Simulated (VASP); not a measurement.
# BP in VASP: further runs

Runs on BP. Level: PBE. Tasks: single point.

All numbers are computed with VASP 6.6.1; they aren't measurements. Logs are shortened: lines on timing, memory, paths and dates and some standing lists are left out, and cuts for length are marked.

## Step 1: The cell of the first run

Symmetry: I-4m2, No. 119, tetragonal system. Conventional cell: a = 3.177 Å, b = 3.177 Å, c = 4.629 Å, α = 90.00°, β = 90.00°, γ = 90.00°. B (site symmetry -4m2) has 4 P at 1.97 Å within 2.6 Å. Within 2.6 Å of P (site symmetry -4m2) lie 4 B at 1.97 Å.

## Step 2: Single point, PBE (z stretched by +2 % at fixed volume)

The input, INCAR:

```
SYSTEM = BP
PREC = Accurate
ENCUT = 500
EDIFF = 1E-6
ISMEAR = -1
SIGMA = 0.05
LREAL = .FALSE.
LASPH = .TRUE.
NELM = 120
ALGO = Normal
ISIF = 2
LWAVE = .FALSE.
LCHARG = .FALSE.
GGA = PE
NBANDS = 11
GGA_COMPAT = .FALSE.
```

The input, KPOINTS:

```
regular mesh
0
G
  15 15 15
  0 0 0
```

The input, POSCAR:

```
BP
1.0
    0.0000000000      2.2466447751      2.3143800000
    2.2466447751      0.0000000000      2.3143800000
    2.2466447751      2.2466447751      0.0000000000
B P
1 1
Direct
    0.0000000000      0.0000000000      0.0000000000
    0.7500000000      0.7500000000      0.7500000000
```

Potentials or basis: VASP PAW PBE potentials, release 64 (B, P).

Run with:

```console
cat potpaw_PBE.64/B/POTCAR potpaw_PBE.64/P/POTCAR > POTCAR
mpirun -np 1 vasp_std > vasp.out
```

OUTCAR:

```text
SYSTEM = BP
   PREC = Accurate
   ENCUT = 500
   EDIFF = 1E-6
   ISMEAR = -1
   LREAL = .FALSE.
   LASPH = .TRUE.
   NELM = 120
   ISIF = 2
   GGA = PE

 ion  position               nearest neighbor table
   1  0.000  0.000  0.000-   2 1.97   2 1.97   2 1.97   2 1.97
   2  0.750  0.750  0.750-   1 1.97   1 1.97   1 1.97   1 1.97

  LATTYP: Found a body centered tetragonal cell.
 ALAT       =     3.1772355108
 C/A-ratio  =     1.4568513994

  Lattice vectors:

 A1 = (  -2.2466447751,   0.0000000000,   2.3143800000)
 A2 = (   2.2466447751,   0.0000000000,   2.3143800000)
 A3 = (   0.0000000000,   2.2466447751,  -2.3143800000)

Analysis of symmetry for initial positions (statically):
=====================================================================
 Subroutine PRICEL returns:
 Original cell was already a primitive cell.

 Routine SETGRP: Setting up the symmetry group for a
 body centered tetragonal supercell.

 Subroutine GETGRP returns: Found  8 space group operations
 (whereof  8 operations were pure point group operations)
 out of a pool of 16 trial point group operations.

The static configuration has the point symmetry D_2d.

Analysis of symmetry for dynamics (positions and initial velocities):
=====================================================================
 Subroutine PRICEL returns:
 Original cell was already a primitive cell.

 Routine SETGRP: Setting up the symmetry group for a
 body centered tetragonal supercell.

 Subroutine GETGRP returns: Found  8 space group operations
 (whereof  8 operations were pure point group operations)
 out of a pool of 16 trial point group operations.

The dynamic configuration has the point symmetry D_2d.

 Subroutine INISYM returns: Found  8 space group operations
 (whereof  8 operations are pure point group operations),
 and found     1 'primitive' translations

----------------------------------------------------------------------------------------

                                     Primitive cell

  volume of cell :      23.3633

  direct lattice vectors                    reciprocal lattice vectors
     0.000000000  2.246644775  2.314380000    -0.222554097  0.222554097  0.216040581
     2.246644775  0.000000000  2.314380000     0.222554097 -0.222554097  0.216040581
     2.246644775  2.246644775  0.000000000     0.222554097  0.222554097 -0.216040581

  length of vectors
     3.225487177  3.225487177  3.177235511     0.381751470  0.381751470  0.381751470

  position of ions in fractional coordinates (direct lattice)
     0.000000000  0.000000000  0.000000000
     0.750000000  0.750000000  0.750000000

  ion indices of the primitive-cell ions
   primitive index   ion index
                 1           1
                 2           2

----------------------------------------------------------------------------------------

 KPOINTS: regular mesh

Automatic generation of k-mesh.
 Grid dimensions read from file:
 generate k-points for:   15   15   15

 Generating k-lattice:

  Cartesian coordinates                     Fractional coordinates (reciprocal lattice)
    -0.014836940  0.014836940  0.014402705     0.066666667  0.000000000  0.000000000
     0.014836940 -0.014836940  0.014402705     0.000000000  0.066666667  0.000000000
     0.014836940  0.014836940 -0.014402705    -0.000000000 -0.000000000  0.066666667

  Length of vectors
     0.025450098  0.025450098  0.025450098

  Shift w.r.t. Gamma in fractional coordinates (k-lattice)
     0.000000000  0.000000000  0.000000000

 Subroutine IBZKPT returns following result:
 ===========================================

 Found    288 irreducible k-points:

 Following reciprocal coordinates:
            Coordinates               Weight
  0.000000  0.000000  0.000000      1.000000
  0.066667  0.000000  0.000000      8.000000
  0.133333  0.000000  0.000000      8.000000
  0.200000 -0.000000  0.000000      8.000000
  0.266667  0.000000  0.000000      8.000000
  0.333333  0.000000  0.000000      8.000000
[... 16 lines left out ...]
  0.133333  0.133333  0.000000      2.000000
  0.200000  0.133333  0.000000      8.000000
 [... further k-points ...]
   k-points           NKPTS =    288   k-points in BZ     NKDIM =    288   number of bands    NBANDS=     11
   number of dos      NEDOS =    301   number of ions     NIONS =      2
   total plane-waves  NPLWV =  13824
   dimension x,y,z NGX =    24 NGY =   24 NGZ =   24
   dimension x,y,z NGXF=    48 NGYF=   48 NGZF=   48
   ions per type =               1   1
   NGX,Y,Z   is equivalent  to a cutoff of  12.37, 12.37, 12.56 a.u.
   NGXF,Y,Z  is equivalent  to a cutoff of  24.74, 24.74, 25.12 a.u.
 SYSTEM =  BP
   PREC   = accura    normal or accurate (medium, high low for compatibility)
   ISTART =      0    job   : 0-new  1-cont  2-samecut
   ICHARG =      2    charge: 1-file 2-atom 10-const
   ISPIN  =      1    spin polarized calculation?
   LNONCOLLINEAR =      F non collinear calculations
   LSORBIT =      F    spin-orbit coupling
   LASPH  =      T    aspherical Exc in radial PAW
   ENCUT  =  500.0 eV  36.75 Ry    6.06 a.u.   5.88  5.88  5.79*2*pi/ulx,y,z
   NELM   =    120;   NELMIN=  2; NELMDL= -5     # of ELM steps
   EDIFF  = 0.1E-05   stopping-criterion for ELM
   LREAL  =      F    real-space projection
   EDIFFG = 0.1E-04   stopping-criterion for IOM
   NSW    =      0    number of steps for IOM
   IBRION =     -1    ionic relax: 0-MD 1-quasi-New 2-CG
   NFREE  =      0    steps in history (QN), initial steepest desc. (CG)
   ISIF   =      2    stress and relaxation
   ISYM   =      2    0-nonsym 1-usesym 2-fastsym
   POTIM  = 0.5000    time-step for ionic-motion
   TEBEG  =    0.0;   TEEND  =   0.0 temperature during run
   PSTRESS=    0.0 pullay stress
   NELECT =       8.0000    total number of electrons
   NUPDOWN=      -1.0000    fix difference up-down
   EMIN   =  10.00;   EMAX   =-10.00  energy-range for DOS
   EFERMI =   0.00;   METHOD = LEGACY
   ISMEAR =    -1;   SIGMA  =   0.05  broadening in eV -4-tet -1-fermi 0-gaus
   EFERMI_NEDOS =   21; number of points for ismear=-14 and -15
   IALGO  =     38    algorithm
   IMIX   =      4    mixing-type and parameters
     AMIX     =   0.40;   BMIX     =  1.00
     AMIX_MAG =   1.60;   BMIX_MAG =  1.00
  volume/ion in A,a.u.               =      11.68        78.83
  Fermi-wavevector in a.u.,A,eV,Ry     =   1.145320  2.164342 17.847562  1.311759
  Thomas-Fermi vector in A             =   2.282009
   LORBIT       =      0    0 simple, 1 ext, 2 COOP (PROOUT), +10 PAW based schemes
   GGA     = PE    functional components
   LHFCALC =     F    Hartree Fock is set to
   AEXX    =    0.0000 exact exchange contribution
   IVDW    =     0    specifies the selected vdW correction
   LEPSILON=     F    determine dielectric tensor
   LRPA    =     F    only Hartree local field effects (RPA)
 non-spin polarized calculation
  energy-cutoff  :      500.00
  volume of cell :       23.36
 maximum number of plane-waves:       608
   NGX = 11   NGY = 11   NGZ = 11

 number of electron       8.0000000 magnetization

 Free energy of the ion-electron system (eV)
  ---------------------------------------------------
  ext. energy  EPLUGINS =         0.00000000
  ---------------------------------------------------
  free energy    TOTEN  =       -12.91866351 eV

  energy without entropy =      -12.91866339  energy(sigma->0) =      -12.91866345

 E-fermi :   8.0285     XC(G=0): -10.9084

 val. band max:        7.5352440908   @ k =   0.0000   0.0000   0.0000
 cond. band min:       8.5504166501   @ k =   0.4000   0.0000   0.4000
 fundamental gap:      1.0151725593
 Fermi energy:         8.0284791442

 k-point     1 :       0.0000    0.0000    0.0000
  band No.  band energies     occupation
      1      -8.0266      2.00000
      2       7.2338      2.00000
      3       7.5352      1.99990
      4       7.5352      1.99990
      5      10.7847      0.00000
      6      10.7847      0.00000
      7      10.9501      0.00000
      8      14.7923      0.00000
      9      18.9422      0.00000
     10      19.1577      0.00000
     11      19.9578      0.00000

 k-point     2 :       0.0667    0.0000    0.0000
  band No.  band energies     occupation
      1      -7.9463      2.00000
      2       6.7482      2.00000
      3       7.2228      2.00000
      4       7.3977      1.99999
      5      10.9838      0.00000
      6      10.9889      0.00000
      7      11.1963      0.00000
      8      15.0301      0.00000
      9      18.8114      0.00000
     10      19.2192      0.00000
     11      19.5538      0.00000

 k-point     3 :       0.1333    0.0000    0.0000
  band No.  band energies     occupation
      1      -7.7069      2.00000
      2       5.3831      2.00000
      3       6.8483      2.00000
      4       7.0783      2.00000
      5      11.2953      0.00000
      6      11.4555      0.00000
      7      11.6277      0.00000
      8      15.6767      0.00000
      9      18.2836      0.00000
     10      18.8774      0.00000
     11      19.8780      0.00000

 k-point     4 :       0.2000   -0.0000    0.0000
  band No.  band energies     occupation
      1      -7.3124      2.00000
      2       3.7909      2.00000
      3       6.4466      2.00000
      4       6.7175      2.00000
      5      11.3918      0.00000
      6      11.9621      0.00000
      7      12.0360      0.00000
      8      16.4894      0.00000
      9      18.0782      0.00000
     10      18.4715      0.00000
     11      20.4013      0.00000
[... 239 lines left out ...]
 k-point    22 :      -0.0667    0.0667    0.0000
  band No.  band energies     occupation
      1      -7.8089      2.00000
      2       6.2302      2.00000
      3       6.4314      2.00000
      4       7.4409      1.99998
      5      11.0023      0.00000
      6      11.1784      0.00000
      7      11.7869      0.00000
      8      15.3179      0.00000
      9      18.6913      0.00000
     10      19.1025      0.00000
     11      19.6410      0.00000

 k-point    23 :       0.1333    0.1333    0.0000
  band No.  band energies     occupation
      1      -7.6162      2.00000
      2       5.9033      2.00000
      3       6.2673      2.00000
      4       6.2673      2.00000
      5      10.3083      0.00000
      6      12.5467      0.00000
      7      12.5467      0.00000
      8      14.9371      0.00000
      9      17.3594      0.00000
     10      20.2061      0.00000
     11      20.3973      0.00000

 k-point    24 :       0.2000    0.1333    0.0000
  band No.  band energies     occupation
      1      -7.3338      2.00000
      2       4.7819      2.00000
      3       5.8579      2.00000
      4       5.9971      2.00000
      5      10.3341      0.00000
      6      13.0318      0.00000
      7      13.2070      0.00000
      8      14.4898      0.00000
      9      17.8215      0.00000
     10      20.3636      0.00000
     11      20.9077      0.00000

 [... further k-points ...]

------------------------ aborting loop because EDIFF is reached ----------------------------------------

  FORCE on cell =-STRESS in cart. coord.  units (eV):
  Direction    XX          YY          ZZ          XY          YZ          ZX
  --------------------------------------------------------------------------------------
  -------------------------------------------------------------------------------------
  Total        0.5314987      0.5314987     -0.6765398      0.0000000      0.0000000     -0.0000000
  in kB       36.4484726     36.4484726    -46.3949219      0.0000000      0.0000000     -0.0000000
  external PRESSURE =       8.8340077 kB  Pullay stress =       0.0000000 kB

 VOLUME and BASIS-vectors are now :
 -----------------------------------------------------------------------------
  energy-cutoff  :      500.00
  volume of cell :       23.36
      direct lattice vectors                 reciprocal lattice vectors
     0.000000000  2.246644775  2.314380000    -0.222554097  0.222554097  0.216040581
     2.246644775  0.000000000  2.314380000     0.222554097 -0.222554097  0.216040581
     2.246644775  2.246644775  0.000000000     0.222554097  0.222554097 -0.216040581

 POSITION                                       TOTAL-FORCE (eV/Angst)
 -----------------------------------------------------------------------------------
      0.00000      0.00000      0.00000         0.000000     -0.000000     -0.000000
      3.36997      3.36997      3.47157        -0.000000      0.000000      0.000000
 -----------------------------------------------------------------------------------
    total drift:                               -0.000000     -0.000000     -0.000000

  FREE ENERGIE OF THE ION-ELECTRON SYSTEM (eV)
  ---------------------------------------------------
  free  energy   TOTEN  =       -12.9186635051 eV

  energy  without entropy=      -12.9186633871  energy(sigma->0) =      -12.91866345
```

Run time: 63 s. Hardware: 1 thread of Intel Xeon 8259CL, shared host; peak memory 0.19 GiB.

What came out:

```yaml
Free_energy: -12.9187 eV
Pressure: 0.9 GPa
Band_gap_on_the_k_mesh: 1.02 eV (least direct gap 3.25 eV)
```

Caveat: the stress differs along the axes, from -5 to 4 GPa.

[end of part 1 of 2]
